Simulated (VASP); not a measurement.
# SnO (P4/nmm) in VASP: settings compared

SnO is run at these levels: PBEsol, PBE; tasks: electric field gradients.

Everything below comes from runs of VASP 6.6.1. Logs are shortened: lines on timing, memory, paths and dates and some standing lists are left out, and cuts for length are marked.

## (1) The cell of the first run

The structure is tetragonal, space group P4/nmm (No. 129). The conventional cell has a = 3.799 Å, b = 3.799 Å, c = 4.841 Å, α = 90.00°, β = 90.00°, γ = 90.00°. Sn (site symmetry 4mm) has 4 O at 2.23 Å within 3.0 Å. Within 3.0 Å of O (site symmetry -4m2) lie 4 Sn at 2.23 Å and 4 O at 2.69 Å.

## (2) Electric field gradients, PBEsol

Input file INCAR:

```
SYSTEM = SnO
PREC = Accurate ; ENCUT = 520
EDIFF = 1E-8 ; ISMEAR = -1
SIGMA = 0.05 ; LREAL = .FALSE.
LASPH = .TRUE. ; NELM = 100
ALGO = Normal ; ISIF = 2
LWAVE = .FALSE. ; LCHARG = .FALSE.
GGA = PS ; LEFG = .TRUE.
NBANDS = 28
```

Input file KPOINTS:

```
regular mesh
0
G
  12 12 10
  0 0 0
```

Input file POSCAR:

```
SnO
1.0
    3.7986000000      0.0000000000      0.0000000000
    0.0000000000      3.7986000000      0.0000000000
    0.0000000000      0.0000000000      4.8408000000
Sn O
2 2
Direct
    0.5000000000      0.0000000000      0.2422836718
    0.0000000000      0.5000000000      0.7577163282
    0.0000000000      0.0000000000      0.0000000000
    0.5000000000      0.5000000000      0.0000000000
```

Potentials or basis: VASP PAW PBE potentials, release 64 (Sn_d, O).

Run with:

```console
cat potpaw_PBE.64/Sn_d/POTCAR potpaw_PBE.64/O/POTCAR > POTCAR
mpirun -np 1 vasp_std > vasp.out
```

OUTCAR:

```text
SYSTEM = SnO
   PREC = Accurate
   ENCUT = 520
   EDIFF = 1E-8
   ISMEAR = -1
   LREAL = .FALSE.
   LASPH = .TRUE.
   NELM = 100
   ISIF = 2
   GGA = PS

 ion  position               nearest neighbor table
   1  0.500  0.000  0.242-   3 2.23   4 2.23   4 2.23   3 2.23   2 3.57   2 3.57   2 3.57   2 3.57
                             2 3.67   2 3.67   2 3.67   2 3.67
   2  0.000  0.500  0.758-   3 2.23   4 2.23   3 2.23   4 2.23   1 3.57   1 3.57   1 3.57   1 3.57
                             1 3.67   1 3.67   1 3.67   1 3.67
   3  0.000  0.000  0.000-   1 2.23   2 2.23   2 2.23   1 2.23
   4  0.500  0.500  0.000-   1 2.23   2 2.23   1 2.23   2 2.23

  LATTYP: Found a simple tetragonal cell.
 ALAT       =     3.7986000000
 C/A-ratio  =     1.2743642395

  Lattice vectors:

 A1 = (   3.7986000000,   0.0000000000,   0.0000000000)
 A2 = (   0.0000000000,   3.7986000000,   0.0000000000)
 A3 = (   0.0000000000,   0.0000000000,   4.8408000000)

Analysis of symmetry for initial positions (statically):
=====================================================================
 Subroutine PRICEL returns:
 Original cell was already a primitive cell.

 Routine SETGRP: Setting up the symmetry group for a
 simple tetragonal supercell.

 Subroutine GETGRP returns: Found 16 space group operations
 (whereof  8 operations were pure point group operations)
 out of a pool of 16 trial point group operations.

The static configuration has the point symmetry D_2d.
 The point group associated with its full space group is D_4h.

Analysis of symmetry for dynamics (positions and initial velocities):
=====================================================================
 Subroutine PRICEL returns:
 Original cell was already a primitive cell.

 Routine SETGRP: Setting up the symmetry group for a
 simple tetragonal supercell.

 Subroutine GETGRP returns: Found 16 space group operations
 (whereof  8 operations were pure point group operations)
 out of a pool of 16 trial point group operations.

The dynamic configuration has the point symmetry D_2d.
 The point group associated with its full space group is D_4h.

 Subroutine INISYM returns: Found 16 space group operations
 (whereof  8 operations are pure point group operations),
 and found     1 'primitive' translations

[... 139 lines left out ...]
  ext. energy  EPLUGINS =         0.00000000
  ---------------------------------------------------
  free energy    TOTEN  =       -24.21052970 eV

  energy without entropy =      -24.20916388  energy(sigma->0) =      -24.20984679

 E-fermi :   7.1166     XC(G=0): -10.5129

 val. band max:        7.1040219194   @ k =   0.5000   0.5000   0.1000
 cond. band min:       7.2617492553   @ k =   0.4167   0.4167   0.0000
 fundamental gap:      0.1577273359
 Fermi energy:         7.1166442234

 k-point     1 :       0.0000    0.0000    0.0000
  band No.  band energies     occupation
      1     -14.8509      2.00000
      2     -14.4349      2.00000
      3     -14.4337      2.00000
      4     -14.4337      2.00000
      5     -14.3891      2.00000
      6     -14.3802      2.00000
[... 733 lines left out ...]
     27      14.5041      0.00000
     28      14.8031      0.00000

 [... further k-points ...]
[... 5 lines left out ...]
  --------------------------------------------------------------------------------------
  -------------------------------------------------------------------------------------
  Total       -0.2033525     -0.2033525     -0.7274869      0.0000000      0.0000000      0.0000000
  in kB       -4.6643999     -4.6643999    -16.6867388      0.0000000      0.0000000      0.0000000
  external PRESSURE =      -8.6718462 kB  Pullay stress =       0.0000000 kB

 VOLUME and BASIS-vectors are now :
 -----------------------------------------------------------------------------
  energy-cutoff  :      520.00
  volume of cell :       69.85
      direct lattice vectors                 reciprocal lattice vectors
     3.798600000  0.000000000  0.000000000     0.263254883  0.000000000  0.000000000
     0.000000000  3.798600000  0.000000000     0.000000000  0.263254883  0.000000000
     0.000000000  0.000000000  4.840800000     0.000000000  0.000000000  0.206577425

 POSITION                                       TOTAL-FORCE (eV/Angst)
 -----------------------------------------------------------------------------------
      1.89930      0.00000      1.17285        -0.000000      0.000000     -0.196045
      0.00000      1.89930      3.66795         0.000000      0.000000      0.196045
      0.00000      0.00000      0.00000        -0.000000     -0.000000      0.000000
      1.89930      1.89930      0.00000        -0.000000      0.000000      0.000000
 -----------------------------------------------------------------------------------
    total drift:                                0.000000      0.000000     -0.000000

  FREE ENERGIE OF THE ION-ELECTRON SYSTEM (eV)
  ---------------------------------------------------
  free  energy   TOTEN  =       -24.2105296958 eV

  energy  without entropy=      -24.2091638832  energy(sigma->0) =      -24.20984679

 Electric field gradients (V/A^2)
---------------------------------------------------------------------
 ion       V_xx      V_yy      V_zz      V_xy      V_xz      V_yz
---------------------------------------------------------------------
   1      81.698    81.698  -163.396     0.000    -0.000    -0.000
   2      81.698    81.698  -163.396     0.000     0.000    -0.000
   3      -3.283    -3.283     6.566     0.000     0.000     0.000
   4      -3.283    -3.283     6.566     0.000    -0.000    -0.000
---------------------------------------------------------------------

 Electric field gradients after diagonalization (V/A^2)
 (convention: |V_zz| > |V_xx| > |V_yy|)
----------------------------------------------------------------------
 ion       V_xx      V_yy      V_zz     asymmetry (V_yy - V_xx)/ V_zz
----------------------------------------------------------------------
   1      81.698    81.698  -163.396       0.000
   2      81.698    81.698  -163.396       0.000
   3      -3.283    -3.283     6.566       0.000
   4      -3.283    -3.283     6.566       0.000
----------------------------------------------------------------------

           NMR quadrupolar parameters

 Cq : quadrupolar parameter    Cq=e*Q*V_zz/h
 eta: asymmetry parameters     (V_yy - V_xx)/ V_zz
 Q  : nuclear electric quadrupole moment in mb (millibarn)
----------------------------------------------------------------------
 ion       Cq(MHz)       eta       Q (mb)
----------------------------------------------------------------------
   1      -0.395       0.000       1.000
   2      -0.395       0.000       1.000
   3       0.016       0.000       1.000
   4       0.016       0.000       1.000
----------------------------------------------------------------------
```

stdout:

```text
POSCAR found type information on POSCAR SnO
 POSCAR found :  2 types and       4 ions
 scaLAPACK will be used
 -----------------------------------------------------------------------------
|                                                                             |
|                                                                             |
|     You enforced a specific xc type in the INCAR file but a different       |
|     I HOPE YOU KNOW WHAT YOU ARE DOING!                                     |
|                                                                             |
 -----------------------------------------------------------------------------

 LDA part: xc-table for (Slater+PW92), standard interpolation
 POSCAR, INCAR and KPOINTS ok, starting setup
 FFT: planning ... GRIDC
 FFT: planning ... GRID_SOFT
 FFT: planning ... GRID
 WAVECAR not read
 entering main loop
ion   1

ion   2

ion   3

ion   4
```

Wall time 5.1 min (1 thread of Intel Xeon (Emerald Rapids), shared host); peak memory 0.37 GiB.

Results:

```yaml
Free_energy: -24.2105 eV
Pressure: -0.9 GPa
Largest_force: 0.196 eV/Å
Band_gap_on_the_k_mesh: zero (bands 20 and 21 overlap by 0.13 eV)
Largest_electric_field_gradient_by_atom: Sn -163.4; O +6.6 V/Å²
```

Forces in eV/Å, atoms in the order of the input:
```
Sn   0.000  0.000 -0.196
Sn   0.000  0.000  0.196
O    0.000  0.000  0.000
O    0.000  0.000  0.000
```

Levels at points of the mesh, in eV from the Fermi level:
```tsv
k point	band 16	band 17	band 18	band 19	band 20	band 21	band 22	band 23	band 24	band 25
(0.00, 0.00, 0.00)	-6.30	-3.53	-3.15	-3.15	-0.04	2.03	4.32	4.48	4.48	5.58
(0.50, 0.00, 0.00)	-5.08	-4.85	-4.85	-2.87	-2.87	3.06	3.06	5.75	5.75	5.96
(0.50, 0.50, 0.00)	-5.21	-2.49	-2.49	-2.02	-2.02	-0.17	-0.17	4.22	4.22	7.10
(0.00, 0.00, 0.50)	-3.60	-3.21	-3.16	-3.16	-2.37	1.63	2.75	2.75	3.58	7.76
(0.50, 0.00, 0.50)	-5.54	-4.81	-4.81	-1.85	-1.85	2.45	2.45	5.25	5.25	6.60
(0.50, 0.50, 0.50)	-5.70	-2.85	-2.85	-2.49	-2.49	2.14	2.14	3.91	3.91	5.49
```

Electric field gradients, principal values (V/Å²):
```tsv
atom	least	middle	greatest (by size)
1 Sn	81.698	81.698	-163.396
2 Sn	81.698	81.698	-163.396
3 O	-3.283	-3.283	6.566
4 O	-3.283	-3.283	6.566
```

Caveat: semilocal functionals underestimate gaps, and a narrow one can read as zero; without QUAD_EFG the Cq values of the log hold for a quadrupole moment of 1 mb, not for the nuclei; the PAW data sets were made with another functional, which shifts forces and pressure a little; spin-orbit coupling is left out, which moves the levels of the heavy elements.

## (3) Electric field gradients, PBE

Input file INCAR:

```
PREC = Accurate
ENCUT = 520
EDIFF = 1E-8
ISMEAR = -1
SIGMA = 0.02
LREAL = False
LASPH = True
NELM = 100
ALGO = Normal
ISIF = 2
LWAVE = False
LCHARG = False
GGA = PE
LEFG = True
NBANDS = 28
```

Input file KPOINTS:

```
regular mesh
0
Gamma
  8 8 6
```

Edit POSCAR of step 2 so:

```diff
@@ -8,4 +8,4 @@
 Direct
-    0.5000000000      0.0000000000      0.2422836718
-    0.0000000000      0.5000000000      0.7577163282
+    0.5000000000      0.0000000000      0.2369000000
+    0.0000000000      0.5000000000      0.7631000000
     0.0000000000      0.0000000000      0.0000000000
```

Potentials or basis: VASP PAW PBE potentials, release 64 (Sn_d, O).

Run with:

```console
cat potpaw_PBE.64/Sn_d/POTCAR potpaw_PBE.64/O/POTCAR > POTCAR
mpirun -np 1 vasp_std > vasp.out
```

OUTCAR:

```text
PREC = Accurate
   ENCUT = 520
   EDIFF = 1E-8
   ISMEAR = -1
   LREAL = False
   LASPH = True
   NELM = 100
   ISIF = 2
   GGA = PE

 ion  position               nearest neighbor table
   1  0.500  0.000  0.237-   3 2.22   4 2.22   4 2.22   3 2.22   2 3.53   2 3.53   2 3.53   2 3.53
                             2 3.70   2 3.70   2 3.70   2 3.70
   2  0.000  0.500  0.763-   3 2.22   4 2.22   3 2.22   4 2.22   1 3.53   1 3.53   1 3.53   1 3.53
                             1 3.70   1 3.70   1 3.70   1 3.70
   3  0.000  0.000  0.000-   1 2.22   2 2.22   2 2.22   1 2.22
   4  0.500  0.500  0.000-   1 2.22   2 2.22   1 2.22   2 2.22

  LATTYP: Found a simple tetragonal cell.
 ALAT       =     3.7986000000
 C/A-ratio  =     1.2743642395

  Lattice vectors:

 A1 = (   3.7986000000,   0.0000000000,   0.0000000000)
 A2 = (   0.0000000000,   3.7986000000,   0.0000000000)
 A3 = (   0.0000000000,   0.0000000000,   4.8408000000)

Analysis of symmetry for initial positions (statically):
=====================================================================
 Subroutine PRICEL returns:
 Original cell was already a primitive cell.

 Routine SETGRP: Setting up the symmetry group for a
 simple tetragonal supercell.

 Subroutine GETGRP returns: Found 16 space group operations
 (whereof  8 operations were pure point group operations)
 out of a pool of 16 trial point group operations.

The static configuration has the point symmetry D_2d.
 The point group associated with its full space group is D_4h.

Analysis of symmetry for dynamics (positions and initial velocities):
=====================================================================
[... 916 lines left out ...]

  FORCE on cell =-STRESS in cart. coord.  units (eV):
  Direction    XX          YY          ZZ          XY          YZ          ZX
  --------------------------------------------------------------------------------------
  -------------------------------------------------------------------------------------
  Total        2.3740846      2.3740846      1.8722419      0.0000000     -0.0000000      0.0000000
  in kB       54.4555938     54.4555938     42.9445723      0.0000000     -0.0000000      0.0000000
  external PRESSURE =      50.6185866 kB  Pullay stress =       0.0000000 kB

 VOLUME and BASIS-vectors are now :
 -----------------------------------------------------------------------------
  energy-cutoff  :      520.00
  volume of cell :       69.85
      direct lattice vectors                 reciprocal lattice vectors
     3.798600000  0.000000000  0.000000000     0.263254883  0.000000000  0.000000000
     0.000000000  3.798600000  0.000000000     0.000000000  0.263254883  0.000000000
     0.000000000  0.000000000  4.840800000     0.000000000  0.000000000  0.206577425

 POSITION                                       TOTAL-FORCE (eV/Angst)
 -----------------------------------------------------------------------------------
      1.89930      0.00000      1.14679         0.000000      0.000000      0.590347
      0.00000      1.89930      3.69401         0.000000      0.000000     -0.590347
      0.00000      0.00000      0.00000        -0.000000      0.000000      0.000000
      1.89930      1.89930      0.00000         0.000000     -0.000000      0.000000
 -----------------------------------------------------------------------------------
    total drift:                                0.000000      0.000000      0.000000

  FREE ENERGIE OF THE ION-ELECTRON SYSTEM (eV)
  ---------------------------------------------------
  free  energy   TOTEN  =       -22.6594013862 eV

  energy  without entropy=      -22.6591481500  energy(sigma->0) =      -22.65927477

 Electric field gradients (V/A^2)
---------------------------------------------------------------------
 ion       V_xx      V_yy      V_zz      V_xy      V_xz      V_yz
---------------------------------------------------------------------
   1      83.203    83.203  -166.406     0.000    -0.000    -0.000
   2      83.203    83.203  -166.406     0.000    -0.000    -0.000
   3      -0.460    -0.460     0.920     0.000     0.000     0.000
   4      -0.460    -0.460     0.920     0.000    -0.000     0.000
---------------------------------------------------------------------

 Electric field gradients after diagonalization (V/A^2)
 (convention: |V_zz| > |V_xx| > |V_yy|)
----------------------------------------------------------------------
 ion       V_xx      V_yy      V_zz     asymmetry (V_yy - V_xx)/ V_zz
----------------------------------------------------------------------
   1      83.203    83.203  -166.406       0.000
   2      83.203    83.203  -166.406       0.000
   3      -0.460    -0.460     0.920       0.000
   4      -0.460    -0.460     0.920       0.000
----------------------------------------------------------------------

           NMR quadrupolar parameters

 Cq : quadrupolar parameter    Cq=e*Q*V_zz/h
 eta: asymmetry parameters     (V_yy - V_xx)/ V_zz
 Q  : nuclear electric quadrupole moment in mb (millibarn)
----------------------------------------------------------------------
 ion       Cq(MHz)       eta       Q (mb)
----------------------------------------------------------------------
   1      -0.402       0.000       1.000
   2      -0.402       0.000       1.000
   3       0.002       0.000       1.000
   4       0.002       0.000       1.000
----------------------------------------------------------------------
```

stdout:

```text
POSCAR found type information on POSCAR SnO
 POSCAR found :  2 types and       4 ions
 scaLAPACK will be used
 LDA part: xc-table for (Slater+PW92), standard interpolation
 POSCAR, INCAR and KPOINTS ok, starting setup
 FFT: planning ... GRIDC
 FFT: planning ... GRID_SOFT
 FFT: planning ... GRID
 WAVECAR not read
 entering main loop
ion   1

ion   2

ion   3

ion   4
```

Run time: 2.4 min. Hardware: 1 thread of Oxide Virtual Turin-like, shared host; peak memory 0.2 GiB.

Results:

```yaml
Free_energy: -22.6594 eV
Pressure: 5.1 GPa
Largest_force: 0.590 eV/Å
Band_gap_on_the_k_mesh: 0.07 eV (least direct gap 1.98 eV)
Largest_electric_field_gradient_by_atom: Sn -166.4; O +0.9 V/Å²
```

Forces in eV/Å, atoms in the order of the input:
```
Sn   0.000  0.000  0.590
Sn   0.000  0.000 -0.590
O    0.000  0.000  0.000
O    0.000  0.000  0.000
```

Electric field gradients, principal values (V/Å²):
```tsv
atom	least	middle	greatest (by size)
1 Sn	83.203	83.203	-166.406
2 Sn	83.203	83.203	-166.406
3 O	-0.460	-0.460	0.920
4 O	-0.460	-0.460	0.920
```

Caveat: the cell stands under pressure; semilocal functionals underestimate gaps, and a narrow one can read as zero; without QUAD_EFG the Cq values of the log hold for a quadrupole moment of 1 mb, not for the nuclei; spin-orbit coupling is left out, which moves the levels of the heavy elements.

The gap in the log of VASP goes by the Fermi energy; the results here count the filled bands.